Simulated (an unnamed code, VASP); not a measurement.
One calculation of LiF, two programs

INCAR

```
PREC = Accurate
ENCUT = 520
EDIFF = 1E-6
ISMEAR = 0
SIGMA = 0.05
LREAL = False
LASPH = True
NELM = 100
ALGO = Normal
ISIF = 2
LWAVE = False
LCHARG = True
GGA = CA
LELF = True
LVHAR = True
NBANDS = 18
```

KPOINTS

```
regular mesh
0
Gamma
  9 9 6
```

The input POSCAR:

```
LiF
1.0
    2.8032634884      0.0000000000      0.0000000000
   -1.4016317442      2.4276973944      0.0000000000
    0.0000000000      0.0000000000      4.7467660648
Li F
2 2
Direct
    0.3333333333      0.6666666667      0.3839784076
    0.6666666667      0.3333333333      0.8839784076
    0.3333333333      0.6666666667      0.9910195924
    0.6666666667      0.3333333333      0.4910195924
```

Input for the unnamed code:

```yaml
crystal:
  lattice:
    - [2.8032634884, 0.0, 0.0]
    - [-1.4016317442, 2.4276973944, 0.0]
    - [0.0, 0.0, 4.7467660648]
  atoms:
    - { symbol: Li, position: [0.3333333333, 0.6666666667, 0.3839784076] }
    - { symbol: Li, position: [0.6666666667, 0.3333333333, 0.8839784076] }
    - { symbol: F, position: [0.3333333333, 0.6666666667, 0.9910195924] }
    - { symbol: F, position: [0.6666666667, 0.3333333333, 0.4910195924] }
basis:
  ecutwfc: 520.0
kpoints:
  mp_grid: { grid: [9, 9, 6] }
hamiltonian:
  xc: lda
scf:
  occupations: { method: gaussian, width: 0.05 }
output:
  forces: true
  stress: true
  eigenvalues: true
```

Alike in both runs: task single point; functional LDA; k mesh 9 × 9 × 6; occupations gaussian, width 0.05 eV; no spin polarisation.

|  | VASP | unnamed code |
| --- | --- | --- |
| version | VASP 6.6.1 | unnamed code |
| potentials or method | VASP PAW LDA potentials, release 64 (Li_sv, F) | scalar-relativistic, plane waves, PAW |
| plane-wave cutoff (eV) | 520 | 520 |
| valence electrons in the cell | 20 | 20 |

The unnamed code gave:

```
gap on the k mesh at the Fermi level (eV) : 8.78
least direct gap on the mesh (eV)         : 8.78
rms of the force components (eV/Å)        : 0.338
```

Which values does VASP return?

gap on the k mesh at the Fermi level (eV): 8.76; least direct gap on the mesh (eV): 8.76; rms of the force components (eV/Å): 0.344.

LDA's correlation is that of Perdew and Zunger in VASP and of Perdew and Wang (1992) in the unnamed code. Atom by atom the forces differ by 0.005 eV/Å (rms over components).

Noted on VASP's run: the cutoff is under 1.25 times that of the potentials, so the pressure is a little rough.

Cost of the runs:

|  | unnamed code | VASP |
| --- | --- | --- |
| wall time | 0.71 s | not given |
| run on | 1 thread | 1 core |
| processor | AMD EPYC 9R45 (Zen 5) | Intel Xeon Platinum 8259CL (Skylake/Cascade Lake) |
| launch command | `dft run input.yaml --threads 1 --pin off --max-ram 2048MiB --backend cpu --events-out ev --progress --plain --runs-dir out` | `mpirun -np 1 vasp_std > vasp.out` |

Each run was timed once on a host shared with other jobs, which can slow it. A time includes anything else that the run computed. The unnamed code was a development build.
